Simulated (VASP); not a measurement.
# Mo (Im-3m) in VASP: single point with PBEsol+D3(BJ)

Aim: the single point of Mo with PBEsol+D3(BJ).

Program: VASP 6.6.1. These are calculated values, not measurements. Logs are shortened: lines on timing, memory, paths and dates and some standing lists are left out, and cuts for length are marked.

**1. The cell of the first run**

It takes space group Im-3m (No. 229, cubic). The conventional cell has a = 3.102 Å, b = 3.102 Å, c = 3.102 Å, α = 90.00°, β = 90.00°, γ = 90.00°. Within 3.5 Å of Mo (site symmetry m-3m) lie 14 Mo at 2.69 to 3.10 Å.

**2. Single point, PBEsol+D3(BJ)**

Contents of INCAR:

```
SYSTEM = Mo
PREC = Accurate ; ENCUT = 500
EDIFF = 1E-6 ; ISMEAR = 0
SIGMA = 0.1 ; LREAL = .FALSE.
LASPH = .TRUE. ; NELM = 120
ALGO = Normal ; ISIF = 2
LWAVE = .FALSE. ; LCHARG = .TRUE.
GGA = PS ; IVDW = 12
LELF = .TRUE. ; LVHAR = .TRUE.
NBANDS = 13 ; GGA_COMPAT = .FALSE.
```

Contents of KPOINTS:

```
Automatic mesh
0
G
  18 18 18
  0 0 0
```

Contents of POSCAR:

```
Mo
1.0
   -1.5508020717      1.5508020717      1.5508020717
    1.5508020717     -1.5508020717      1.5508020717
    1.5508020717      1.5508020717     -1.5508020717
Mo
1
Direct
    0.0000000000      0.0000000000      0.0000000000
```

Potentials or basis: VASP PAW PBE potentials, release 64 (Mo_sv).

The run is started by

```console
> cat potpaw_PBE.64/Mo_sv/POTCAR > POTCAR
> mpirun -np 1 vasp_std > vasp.out
```

OUTCAR:

```text
SYSTEM = Mo
   PREC = Accurate
   ENCUT = 500
   EDIFF = 1E-6
   ISMEAR = 0
   LREAL = .FALSE.
   LASPH = .TRUE.
   NELM = 120
   ISIF = 2
   GGA = PS
   IVDW = 12
 IVDW          = 12

 ion  position               nearest neighbor table
   1  0.000  0.000  0.000-

  LATTYP: Found a body centered cubic cell.
 ALAT       =     3.1016041434

  Lattice vectors:

 A1 = (  -1.5508020717,   1.5508020717,   1.5508020717)
 A2 = (   1.5508020717,  -1.5508020717,   1.5508020717)
 A3 = (   1.5508020717,   1.5508020717,  -1.5508020717)

Analysis of symmetry for initial positions (statically):
=====================================================================
 Subroutine PRICEL returns:
 Original cell was already a primitive cell.

 Routine SETGRP: Setting up the symmetry group for a
 body centered cubic supercell.

 Subroutine GETGRP returns: Found 48 space group operations
 (whereof 48 operations were pure point group operations)
 out of a pool of 48 trial point group operations.

The static configuration has the point symmetry O_h .

Analysis of symmetry for dynamics (positions and initial velocities):
=====================================================================
 Subroutine PRICEL returns:
 Original cell was already a primitive cell.

 Routine SETGRP: Setting up the symmetry group for a
 body centered cubic supercell.

 Subroutine GETGRP returns: Found 48 space group operations
 (whereof 48 operations were pure point group operations)
 out of a pool of 48 trial point group operations.

The dynamic configuration has the point symmetry O_h .

 Subroutine INISYM returns: Found 48 space group operations
 (whereof 48 operations are pure point group operations),
 and found     1 'primitive' translations

----------------------------------------------------------------------------------------

                                     Primitive cell

  volume of cell :      14.9186

  direct lattice vectors                    reciprocal lattice vectors
    -1.550802072  1.550802072  1.550802072     0.000000000  0.322413807  0.322413807
     1.550802072 -1.550802072  1.550802072     0.322413807  0.000000000  0.322413807
     1.550802072  1.550802072 -1.550802072     0.322413807  0.322413807  0.000000000

  length of vectors
     2.686067981  2.686067981  2.686067981     0.455961979  0.455961979  0.455961979

  position of ions in fractional coordinates (direct lattice)
     0.000000000  0.000000000  0.000000000

  ion indices of the primitive-cell ions
   primitive index   ion index
                 1           1

----------------------------------------------------------------------------------------

 KPOINTS: Automatic mesh

Automatic generation of k-mesh.
 Grid dimensions read from file:
 generate k-points for:   18   18   18

 Generating k-lattice:

  Cartesian coordinates                     Fractional coordinates (reciprocal lattice)
     0.000000000  0.017911878  0.017911878     0.055555556  0.000000000  0.000000000
     0.017911878  0.000000000  0.017911878     0.000000000  0.055555556  0.000000000
     0.017911878  0.017911878  0.000000000     0.000000000  0.000000000  0.055555556

  Length of vectors
     0.025331221  0.025331221  0.025331221

  Shift w.r.t. Gamma in fractional coordinates (k-lattice)
     0.000000000  0.000000000  0.000000000

 Subroutine IBZKPT returns following result:
 ===========================================

 Found    195 irreducible k-points:

 Following reciprocal coordinates:
            Coordinates               Weight
  0.000000  0.000000  0.000000      1.000000
  0.055556  0.000000  0.000000     12.000000
  0.111111  0.000000  0.000000     12.000000
  0.166667  0.000000  0.000000     12.000000
  0.222222  0.000000  0.000000     12.000000
  0.277778  0.000000  0.000000     12.000000
[... 16 lines left out ...]
  0.333333  0.111111  0.000000     48.000000
  0.388889  0.111111  0.000000     48.000000
 [... further k-points ...]
   k-points           NKPTS =    195   k-points in BZ     NKDIM =    195   number of bands    NBANDS=     13
   number of dos      NEDOS =    301   number of ions     NIONS =      1
   total plane-waves  NPLWV =   8000
   dimension x,y,z NGX =    20 NGY =   20 NGZ =   20
   dimension x,y,z NGXF=    40 NGYF=   40 NGZF=   40
   ions per type =               1
   NGX,Y,Z   is equivalent  to a cutoff of  12.38, 12.38, 12.38 a.u.
   NGXF,Y,Z  is equivalent  to a cutoff of  24.76, 24.76, 24.76 a.u.
 SYSTEM =  Mo
   PREC   = accura    normal or accurate (medium, high low for compatibility)
   ISTART =      0    job   : 0-new  1-cont  2-samecut
   ICHARG =      2    charge: 1-file 2-atom 10-const
   ISPIN  =      1    spin polarized calculation?
   LNONCOLLINEAR =      F non collinear calculations
   LSORBIT =      F    spin-orbit coupling
   LASPH  =      T    aspherical Exc in radial PAW
   ENCUT  =  500.0 eV  36.75 Ry    6.06 a.u.   4.90  4.90  4.90*2*pi/ulx,y,z
   NELM   =    120;   NELMIN=  2; NELMDL= -5     # of ELM steps
   EDIFF  = 0.1E-05   stopping-criterion for ELM
   LREAL  =      F    real-space projection
   EDIFFG = 0.1E-04   stopping-criterion for IOM
   NSW    =      0    number of steps for IOM
   IBRION =     -1    ionic relax: 0-MD 1-quasi-New 2-CG
   NFREE  =      0    steps in history (QN), initial steepest desc. (CG)
   ISIF   =      2    stress and relaxation
   ISYM   =      2    0-nonsym 1-usesym 2-fastsym
   POTIM  = 0.5000    time-step for ionic-motion
   TEBEG  =    0.0;   TEEND  =   0.0 temperature during run
   PSTRESS=    0.0 pullay stress
   NELECT =      14.0000    total number of electrons
   NUPDOWN=      -1.0000    fix difference up-down
   EMIN   =  10.00;   EMAX   =-10.00  energy-range for DOS
   EFERMI =   0.00;   METHOD = LEGACY
   ISMEAR =     0;   SIGMA  =   0.10  broadening in eV -4-tet -1-fermi 0-gaus
   EFERMI_NEDOS =   21; number of points for ismear=-14 and -15
   IALGO  =     38    algorithm
   IMIX   =      4    mixing-type and parameters
     AMIX     =   0.40;   BMIX     =  1.00
     AMIX_MAG =   1.60;   BMIX_MAG =  1.00
  volume/ion in A,a.u.               =      14.92       100.68
  Fermi-wavevector in a.u.,A,eV,Ry     =   1.602782  3.028819 34.952147  2.568910
  Thomas-Fermi vector in A             =   2.699548
   LORBIT       =      0    0 simple, 1 ext, 2 COOP (PROOUT), +10 PAW based schemes
   GGA     = PS    functional components
   LHFCALC =     F    Hartree Fock is set to
   AEXX    =    0.0000 exact exchange contribution
   IVDW    =    12    specifies the selected vdW correction
   LEPSILON=     F    determine dielectric tensor
   LRPA    =     F    only Hartree local field effects (RPA)
 non-spin polarized calculation
 Gauss-broadening in eV      SIGMA  =   0.10
  energy-cutoff  :      500.00
  volume of cell :       14.92
 maximum number of plane-waves:       394
   NGX =  9   NGY =  9   NGZ =  9

 number of electron      13.9999997 magnetization

 Free energy of the ion-electron system (eV)
  ---------------------------------------------------
  ext. energy  EPLUGINS =         0.00000000
  ---------------------------------------------------
  free energy    TOTEN  =       -11.76650546 eV

  energy without entropy =      -11.76442742  energy(sigma->0) =      -11.76546644

 E-fermi :  13.2570     XC(G=0): -13.7944

 val. band max:       13.2457454046   @ k =  -0.3889   0.4444   0.2778
 cond. band min:      13.2978798623   @ k =   0.3889   0.1111   0.0000
 fundamental gap:      0.0521344578
 Fermi energy:        13.2570162371

 k-point     1 :       0.0000    0.0000    0.0000
  band No.  band energies     occupation
      1     -47.9749      2.00000
      2     -21.1451      2.00000
      3     -21.1451      2.00000
      4     -21.1451      2.00000
      5       5.7969      2.00000
      6      11.7695      2.00000
      7      11.7695      2.00000
      8      11.7695      2.00000
      9      14.9623      0.00000
     10      14.9623      0.00000
     11      28.1031      0.00000
     12      28.1031      0.00000
     13      28.1031      0.00000

 k-point     2 :       0.0556    0.0000    0.0000
  band No.  band energies     occupation
      1     -47.9655      2.00000
      2     -21.1983      2.00000
      3     -21.1613      2.00000
      4     -21.1455      2.00000
      5       5.9421      2.00000
      6      11.6854      2.00000
      7      11.7558      2.00000
      8      11.9067      2.00000
      9      14.8341      0.00000
     10      14.9637      0.00000
     11      28.2173      0.00000
     12      28.3483      0.00000
     13      28.4120      0.00000

 k-point     3 :       0.1111    0.0000    0.0000
  band No.  band energies     occupation
      1     -47.9382      2.00000
      2     -21.3498      2.00000
      3     -21.2077      2.00000
      4     -21.1469      2.00000
      5       6.3547      2.00000
      6      11.4524      2.00000
      7      11.6960      2.00000
      8      12.3127      2.00000
      9      14.5551      0.00000
     10      14.9741      0.00000
     11      28.4965      0.00000
     12      29.0626      0.00000
     13      29.1905      0.00000
[... 305 lines left out ...]
 k-point    23 :       0.3333    0.1111    0.0000
  band No.  band energies     occupation
      1     -47.6800      2.00000
      2     -22.5638      2.00000
      3     -21.6544      2.00000
      4     -21.2293      2.00000
      5       8.1930      2.00000
      6       9.8963      2.00000
      7      12.6372      2.00000
      8      14.7569      0.00000
      9      15.8402      0.00000
     10      18.0708      0.00000
     11      26.3047      0.00000
     12      27.1293      0.00000
     13      31.7917      0.00000

 k-point    24 :       0.3889    0.1111    0.0000
  band No.  band energies     occupation
      1     -47.6531      2.00000
      2     -22.6767      2.00000
      3     -21.7081      2.00000
      4     -21.2318      2.00000
      5       8.0336      2.00000
      6       9.7622      2.00000
      7      13.2979      0.56333
      8      14.8872      0.00000
      9      16.1211      0.00000
     10      19.0053      0.00000
     11      25.5451      0.00000
     12      26.2484      0.00000
     13      30.8239      0.00000

 [... further k-points ...]

------------------------ aborting loop because EDIFF is reached ----------------------------------------

 Edisp (eV)   -0.73915

 E8    (eV) :    -0.5147

  FORCE on cell =-STRESS in cart. coord.  units (eV):
  Direction    XX          YY          ZZ          XY          YZ          ZX
  --------------------------------------------------------------------------------------
  -------------------------------------------------------------------------------------
  Total       0.05812     0.05812     0.05812     0.00000     0.00000     0.00000
  in kB       6.24161     6.24161     6.24161     0.00000     0.00000     0.00000
  external pressure =        6.24 kB  Pullay stress =        0.00 kB

 VOLUME and BASIS-vectors are now :
 -----------------------------------------------------------------------------
  energy-cutoff  :      500.00
  volume of cell :       14.92
      direct lattice vectors                 reciprocal lattice vectors
    -1.550802072  1.550802072  1.550802072     0.000000000  0.322413807  0.322413807
     1.550802072 -1.550802072  1.550802072     0.322413807  0.000000000  0.322413807
     1.550802072  1.550802072 -1.550802072     0.322413807  0.322413807  0.000000000

 POSITION                                       TOTAL-FORCE (eV/Angst)
 -----------------------------------------------------------------------------------
      0.00000      0.00000      0.00000         0.000000      0.000000     -0.000000
 -----------------------------------------------------------------------------------
    total drift:                                0.000000     -0.000000      0.000000

  FREE ENERGIE OF THE ION-ELECTRON SYSTEM (eV)
  ---------------------------------------------------
  free  energy   TOTEN  =       -12.5056582623 eV

  energy  without entropy=      -12.5035802270  energy(sigma->0) =      -12.50461924
```

Wall time 56 s (1 thread of Intel Xeon 8481C, shared host); peak memory 0.16 GiB.

What came out:

| Quantity | Value |
| --- | --- |
| Free energy | -12.5057 eV |
| Pressure | 0.6 GPa |
| Band gap on the k mesh | zero (bands 7 and 8 overlap by 5.75 eV) |
| Dispersion energy per atom | -0.739 eV |

Caveat: the PAW data sets were made with another functional, which shifts forces and pressure a little.

The gap in the log of VASP goes by the Fermi energy; the results here count the filled bands.